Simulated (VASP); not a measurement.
# Zn8SeF15 (a cell with a defect) in VASP: electric field gradients with r2SCAN

Aim: the electric field gradients of Zn8SeF15 (a cell with a defect) with r2SCAN.

Everything below comes from runs of VASP 6.6.1. Logs are shortened: lines on timing, memory, paths and dates and some standing lists are left out, and cuts for length are marked.

### Step 1. The cell of the first run

The cell holds a defect, 24 atoms: a = 7.645 Å, b = 6.954 Å, c = 7.342 Å, α = 64.58°, β = 55.25°, γ = 60.17°.

### Step 2. Electric field gradients, r2SCAN

File POSCAR:

```
Zn8SeF15
1.0
    0.0000000000      5.6562405300      5.1428861600
    4.6813470700      0.0000000000      5.1428861600
    4.6813470700      5.6562405300      0.0000000000
Zn Se F
8 1 15
Direct
    0.4578700209      0.2959152994      0.2136198543
    0.9786687566      0.7799569136      0.7034628336
    0.5473106302      0.7107649487      0.2773327014
    0.0606491371      0.2110268320      0.8021880401
    0.0521261420      0.2106236997      0.2762555817
    0.5413583553      0.6978948509      0.7904720719
    0.5070979667      0.2802435507      0.6832749905
    0.9607728797      0.7876397910      0.2042898612
    0.8874812997      0.1562611242      0.6660430843
    0.4727677533      0.6052290324      0.1277092586
    0.7821349288      0.1217339240      0.1279406970
    0.3088681589      0.6160344388      0.5899741283
    0.3690688319      0.2203789776      0.5405394194
    0.8684381749      0.7009679964      0.0469712032
    0.3989631686      0.0392495467      0.2169016422
    0.8806916284      0.5510292431      0.7411390548
    0.1207137453      0.4665039709      0.2906077573
    0.5790176147      0.9493615687      0.7962950745
    0.1622646987      0.2794179852      0.9532205545
    0.6516947264      0.7557024446      0.4622679476
    0.7114071135      0.3746924251      0.3427717643
    0.2084377962      0.8706352500      0.8958501122
    0.4443105372      0.4361272095      0.9040756016
    0.0478859351      0.8826089768      0.3467967655
```

File INCAR.step1:

```
PREC = Accurate
ENCUT = 520
ISMEAR = -1
SIGMA = 0.01
LREAL = Auto
LASPH = True
NELM = 100
NELECT = 208.0
NBANDS = 122
GGA = PE
ALGO = Normal
EDIFF = 1E-4
LWAVE = True
LCHARG = False
LUSENCCL = False
```

File INCAR.step2:

```
PREC = Accurate
ENCUT = 520
EDIFF = 1E-8
ISMEAR = -1
SIGMA = 0.01
LREAL = Auto
LASPH = True
NELM = 100
ALGO = Normal
ISIF = 2
LWAVE = False
LCHARG = False
METAGGA = R2SCAN
LMIXTAU = True
LEFG = True
NELECT = 208.0
NBANDS = 122
ISTART = 1
LUSENCCL = False
```

File KPOINTS:

```
regular mesh
0
Gamma
  3 3 3
```

Potentials or basis: VASP PAW PBE potentials, release 64 (Zn, Se, F).

Run with:

```sh
$ cat potpaw_PBE.64/Zn/POTCAR potpaw_PBE.64/Se/POTCAR potpaw_PBE.64/F/POTCAR > POTCAR
$ cp INCAR.step1 INCAR
$ mpirun -np 1 vasp_std > vasp.out
$ cp INCAR.step2 INCAR
$ mpirun -np 1 vasp_std > vasp.out
```

OUTCAR:

```text
PREC = Accurate
   ENCUT = 520
   EDIFF = 1E-8
   ISMEAR = -1
   LREAL = Auto
   LASPH = True
   NELM = 100
   ISIF = 2
   METAGGA = R2SCAN
   NELECT = 208.0
   ISTART = 1

 ion  position               nearest neighbor table
   1  0.458  0.296  0.214-  11 1.97  13 1.98  10 2.01  15 2.03  17 2.06  23 2.10
   2  0.979  0.780  0.703-  16 1.94  12 1.98  14 2.05  24 2.20   9 2.28  18 2.43
   3  0.547  0.711  0.277-  15 1.96  10 1.97  21 2.02  14 2.02  12 2.04  20 2.10
   4  0.061  0.211  0.802-  19 1.97  13 2.03  22 2.04  16 2.06  11 2.21   9 2.29
   5  0.052  0.211  0.276-  19 1.93  21 2.10  24 2.12  17 2.15  15 2.15   9 2.31
   6  0.541  0.698  0.790-  18 1.93  20 1.97  23 1.97  22 2.01  10 2.08  16 2.12
   7  0.507  0.280  0.683-  18 1.98  23 2.03  21 2.07  13 2.11  12 2.12  19 2.22   9 2.53
   8  0.961  0.788  0.204-  24 1.95  17 1.96  22 2.03  14 2.04  11 2.04  20 2.07
   9  0.887  0.156  0.666-   2 2.28   4 2.29   5 2.31   7 2.53
  10  0.473  0.605  0.128-   3 1.97   1 2.01   6 2.08
  11  0.782  0.122  0.128-   1 1.97   8 2.04   4 2.21
  12  0.309  0.616  0.590-   2 1.98   3 2.04   7 2.12
  13  0.369  0.220  0.541-   1 1.98   4 2.03   7 2.11
  14  0.868  0.701  0.047-   3 2.02   8 2.04   2 2.05
  15  0.399  0.039  0.217-   3 1.96   1 2.03   5 2.15
  16  0.881  0.551  0.741-   2 1.94   4 2.06   6 2.12
  17  0.121  0.467  0.291-   8 1.96   1 2.06   5 2.15
  18  0.579  0.949  0.796-   6 1.93   7 1.98   2 2.43
  19  0.162  0.279  0.953-   5 1.93   4 1.97   7 2.22
  20  0.652  0.756  0.462-   6 1.97   8 2.07   3 2.10
  21  0.711  0.375  0.343-   3 2.02   7 2.07   5 2.10
  22  0.208  0.871  0.896-   6 2.01   8 2.03   4 2.04
  23  0.444  0.436  0.904-   6 1.97   7 2.03   1 2.10
  24  0.048  0.883  0.347-   8 1.95   5 2.12   2 2.20

  LATTYP: Found a face centered orthorhombic cell.
 ALAT       =     9.3626941400
 B/A-ratio  =     1.0985910857
 C/A-ratio  =     1.2082506265

  Lattice vectors:

 A1 = (   0.0000000000,   5.6562405300,  -5.1428861600)
 A2 = (   4.6813470700,   5.6562405300,   0.0000000000)
 A3 = (   4.6813470700,   0.0000000000,  -5.1428861600)

Analysis of symmetry for initial positions (statically):
=====================================================================
 Subroutine PRICEL returns:
 Original cell was already a primitive cell.

 Routine SETGRP: Setting up the symmetry group for a
 face centered orthorhombic supercell.

 Subroutine GETGRP returns: Found  1 space group operations
 (whereof  1 operations were pure point group operations)
 out of a pool of  8 trial point group operations.

The static configuration has the point symmetry C_1 .

Analysis of symmetry for dynamics (positions and initial velocities):
=====================================================================
 Subroutine PRICEL returns:
 Original cell was already a primitive cell.

 Routine SETGRP: Setting up the symmetry group for a
 face centered orthorhombic supercell.

 Subroutine GETGRP returns: Found  1 space group operations
 (whereof  1 operations were pure point group operations)
 out of a pool of  8 trial point group operations.

The dynamic configuration has the point symmetry C_1 .

 Subroutine INISYM returns: Found  1 space group operations
 (whereof  1 operations are pure point group operations),
 and found     1 'primitive' translations

----------------------------------------------------------------------------------------

                                     Primitive cell

  volume of cell :     272.3552

  direct lattice vectors                    reciprocal lattice vectors
     0.000000000  5.656240530  5.142886160    -0.106806864  0.088397938  0.097221674
     4.681347070  0.000000000  5.142886160     0.106806864 -0.088397938  0.097221674
     4.681347070  5.656240530  0.000000000     0.106806864  0.088397938 -0.097221674

  length of vectors
     7.644758661  6.954443791  7.342211337     0.169333858  0.169333858  0.169333858

  position of ions in fractional coordinates (direct lattice)
[... 118 lines left out ...]
   ISIF   =      2    stress and relaxation
   ISYM   =      2    0-nonsym 1-usesym 2-fastsym
   POTIM  = 0.5000    time-step for ionic-motion
   TEBEG  =    0.0;   TEEND  =   0.0 temperature during run
   PSTRESS=    0.0 pullay stress
   NELECT =     208.0000    total number of electrons
   NUPDOWN=      -1.0000    fix difference up-down
   EMIN   =  10.00;   EMAX   =-10.00  energy-range for DOS
   EFERMI =   0.00;   METHOD = LEGACY
   ISMEAR =    -1;   SIGMA  =   0.01  broadening in eV -4-tet -1-fermi 0-gaus
   EFERMI_NEDOS =   21; number of points for ismear=-14 and -15
   IALGO  =     38    algorithm
   IMIX   =      4    mixing-type and parameters
     AMIX     =   0.40;   BMIX     =  1.00
     AMIX_MAG =   1.60;   BMIX_MAG =  1.00
  volume/ion in A,a.u.               =      11.35        76.58
  Fermi-wavevector in a.u.,A,eV,Ry     =   1.496410  2.827806 30.466768  2.239244
  Thomas-Fermi vector in A             =   2.608430
   LORBIT       =      0    0 simple, 1 ext, 2 COOP (PROOUT), +10 PAW based schemes
   METAGGA = R2SCAN    functional components
   LHFCALC =     F    Hartree Fock is set to
   AEXX    =    0.0000 exact exchange contribution
   IVDW    =     0    specifies the selected vdW correction
   LEPSILON=     F    determine dielectric tensor
   LRPA    =     F    only Hartree local field effects (RPA)
 non-spin polarized calculation
  energy-cutoff  :      520.00
  volume of cell :      272.36
 maximum number of plane-waves:      7355
 NGX is ok and might be reduce to    60
   NGX = 29   NGY = 25   NGZ = 27

 number of electron     208.0000019 magnetization

 Free energy of the ion-electron system (eV)
  ---------------------------------------------------
  ext. energy  EPLUGINS =         0.00000000
  ---------------------------------------------------
  free energy    TOTEN  =      -186.68210970 eV

  energy without entropy =     -186.68210970  energy(sigma->0) =     -186.68210970

 E-fermi :   1.0246     XC(G=0): -11.4074

 val. band max:        0.7888708862   @ k =  -0.3333  -0.3333  -0.3333
 cond. band min:       3.6176496783   @ k =   0.0000   0.0000   0.0000
 fundamental gap:      2.8287787921
 Fermi energy:         1.0246279358

 k-point     1 :       0.0000    0.0000    0.0000
  band No.  band energies     occupation
      1     -24.1911      2.00000
      2     -23.8270      2.00000
      3     -23.6814      2.00000
      4     -23.6477      2.00000
      5     -23.6018      2.00000
      6     -23.5407      2.00000
[... 1655 lines left out ...]
    115      10.1199      0.00000
    116      10.3447      0.00000
 [bands above 116 left out]

------------------------ aborting loop because EDIFF is reached ----------------------------------------

  FORCE on cell =-STRESS in cart. coord.  units (eV):
  Direction    XX          YY          ZZ          XY          YZ          ZX
  --------------------------------------------------------------------------------------
  -------------------------------------------------------------------------------------
  Total       20.6592108     19.0822154     20.2346992      1.9527710     -0.7765168      1.7993802
  in kB      121.5314537    112.2545002    119.0341892     11.4875202     -4.5679969     10.5851715
  external PRESSURE =     117.6067144 kB  Pullay stress =       0.0000000 kB

 VOLUME and BASIS-vectors are now :
 -----------------------------------------------------------------------------
  energy-cutoff  :      520.00
  volume of cell :      272.36
      direct lattice vectors                 reciprocal lattice vectors
     0.000000000  5.656240530  5.142886160    -0.106806864  0.088397938  0.097221674
     4.681347070  0.000000000  5.142886160     0.106806864 -0.088397938  0.097221674
     4.681347070  5.656240530  0.000000000     0.106806864  0.088397938 -0.097221674

 POSITION                                       TOTAL-FORCE (eV/Angst)
 -----------------------------------------------------------------------------------
      2.38531      3.79811      3.87663         0.022425     -0.053340      0.016638
      6.94440      9.51454      9.04441        -0.033900      0.023220     -0.061944
      4.62563      4.66438      6.47014        -0.033189      0.012365     -0.033843
      4.74321      4.88041      1.39720         0.053414      0.033448      0.012204
      2.27925      1.85741      1.35129        -0.009206     -0.015492      0.024036
      6.96756      7.53315      6.37334         0.065724      0.025050     -0.013421
[... 16 lines left out ...]
      6.27395      7.62680      4.52799         0.029881      0.008901      0.019147
      5.75527      2.23242      4.78543         0.001667     -0.044810     -0.013198
 -----------------------------------------------------------------------------------
    total drift:                                0.115126      0.030506      0.003624

  FREE ENERGIE OF THE ION-ELECTRON SYSTEM (eV)
  ---------------------------------------------------
  free  energy   TOTEN  =      -186.6821097015 eV

  energy  without entropy=     -186.6821097015  energy(sigma->0) =     -186.68210970

 Electric field gradients (V/A^2)
---------------------------------------------------------------------
 ion       V_xx      V_yy      V_zz      V_xy      V_xz      V_yz
---------------------------------------------------------------------
   1       5.236    -9.397     4.162    10.285    -0.314     0.404
   2     -20.460    48.691   -28.231    18.491   -50.736    16.242
   3      -4.556     8.177    -3.621    13.384   -18.419     3.185
   4      23.571   -32.875     9.304   -20.744   -33.051   -39.548
   5     -11.756    -2.533    14.289   -48.850    42.581    30.640
   6       3.408    26.415   -29.823   -16.323   -14.050    -0.515
[... 16 lines left out ...]
  23     -24.170    -2.618    26.788    57.099    43.756   -16.901
  24     -27.065     6.462    20.603    42.240    37.823    -2.392
---------------------------------------------------------------------

 Electric field gradients after diagonalization (V/A^2)
 (convention: |V_zz| > |V_xx| > |V_yy|)
----------------------------------------------------------------------
 ion       V_xx      V_yy      V_zz     asymmetry (V_yy - V_xx)/ V_zz
----------------------------------------------------------------------
   1      10.542     4.174   -14.716       0.433
   2      53.580    26.313   -79.893       0.341
   3      20.101     6.559   -26.660       0.508
   4      51.585    18.393   -69.978       0.474
   5      47.268    36.673   -83.941       0.126
   6      35.470     0.150   -35.620       0.992
[... 16 lines left out ...]
  23      58.341    30.514   -88.854       0.313
  24      52.215    16.024   -68.239       0.530
----------------------------------------------------------------------

           NMR quadrupolar parameters

 Cq : quadrupolar parameter    Cq=e*Q*V_zz/h
 eta: asymmetry parameters     (V_yy - V_xx)/ V_zz
 Q  : nuclear electric quadrupole moment in mb (millibarn)
----------------------------------------------------------------------
 ion       Cq(MHz)       eta       Q (mb)
----------------------------------------------------------------------
   1      -0.036       0.433       1.000
   2      -0.193       0.341       1.000
   3      -0.064       0.508       1.000
   4      -0.169       0.474       1.000
   5      -0.203       0.126       1.000
   6      -0.086       0.992       1.000
[... 16 lines left out ...]
  23      -0.215       0.313       1.000
  24      -0.165       0.530       1.000
----------------------------------------------------------------------
```

It took 5.9 min on 1 × NVIDIA H100 80GB with 1 thread of Intel Xeon 8481C, shared host; peak memory 1.5 GiB.

Results:

- Free energy: -186.6821 eV
- Largest force: 0.132 eV/Å
- Largest electric field gradient by atom: Zn -14.7, -79.9, -26.7, -70.0, -83.9, -35.6, +19.6, +28.9; Se -60.7; F -77.9, -87.9, -80.2, -74.0, -75.5, -80.8, -80.5, -78.0, +84.7, -82.5, -77.1, -68.9, -73.1, -88.9, -68.2 V/Å²

Forces in eV/Å, atoms in the order of the input:
```
Zn   0.022 -0.053  0.017
Zn  -0.034  0.023 -0.062
Zn  -0.033  0.012 -0.034
Zn   0.053  0.033  0.012
Zn  -0.009 -0.015  0.024
Zn   0.066  0.025 -0.013
Zn   0.066 -0.031 -0.073
Zn  -0.024 -0.007  0.012
Se  -0.088  0.079  0.040
F   -0.058  0.027  0.004
F   -0.018  0.041 -0.031
F   -0.062 -0.021 -0.002
F    0.055 -0.013  0.030
F    0.050 -0.012 -0.001
F    0.035  0.008  0.002
F    0.066  0.032  0.044
F   -0.082 -0.064  0.082
F   -0.061 -0.084 -0.045
F   -0.055  0.011 -0.047
F   -0.058  0.000 -0.001
F    0.069 -0.017  0.024
F    0.068  0.062  0.012
F    0.030  0.009  0.019
F    0.002 -0.045 -0.013
```

Levels at points of the mesh, in eV from the Fermi level:
| k point | band 100 | band 101 | band 102 | band 103 | band 104 | band 105 | band 106 | band 107 | band 108 | band 109 |
| --- | --- | --- | --- | --- | --- | --- | --- | --- | --- | --- |
| (0.00, 0.00, 0.00) | -2.19 | -2.08 | -0.71 | -0.52 | -0.27 | 2.59 | 5.88 | 5.94 | 6.41 | 6.95 |

Electric field gradients, principal values (V/Å²):
```tsv
atom	least	middle	greatest (by size)
1 Zn	4.174	10.542	-14.716
2 Zn	26.313	53.580	-79.893
3 Zn	6.559	20.101	-26.660
4 Zn	18.393	51.585	-69.978
5 Zn	36.673	47.268	-83.941
6 Zn	0.150	35.470	-35.620
7 Zn	-7.155	-12.479	19.634
8 Zn	-8.354	-20.515	28.869
9 Se	6.065	54.599	-60.664
10 F	11.259	66.688	-77.947
11 F	7.423	80.487	-87.910
12 F	16.500	63.731	-80.231
13 F	12.090	61.934	-74.024
14 F	29.303	46.243	-75.546
15 F	6.239	74.555	-80.795
16 F	32.143	48.344	-80.487
17 F	5.833	72.137	-77.970
18 F	-30.177	-54.507	84.684
19 F	9.349	73.149	-82.498
20 F	10.980	66.143	-77.123
21 F	20.618	48.239	-68.857
22 F	20.503	52.578	-73.081
23 F	30.514	58.341	-88.854
24 F	16.024	52.215	-68.239
```

Caveat: the cell carries a net charge on a neutralising background, which shifts energy and pressure; the cell is charged against a uniform background, so pressure and absolute levels hang on convention; without QUAD_EFG the Cq values of the log hold for a quadrupole moment of 1 mb, not for the nuclei; the PAW data sets were made with another functional, which shifts forces and pressure a little.
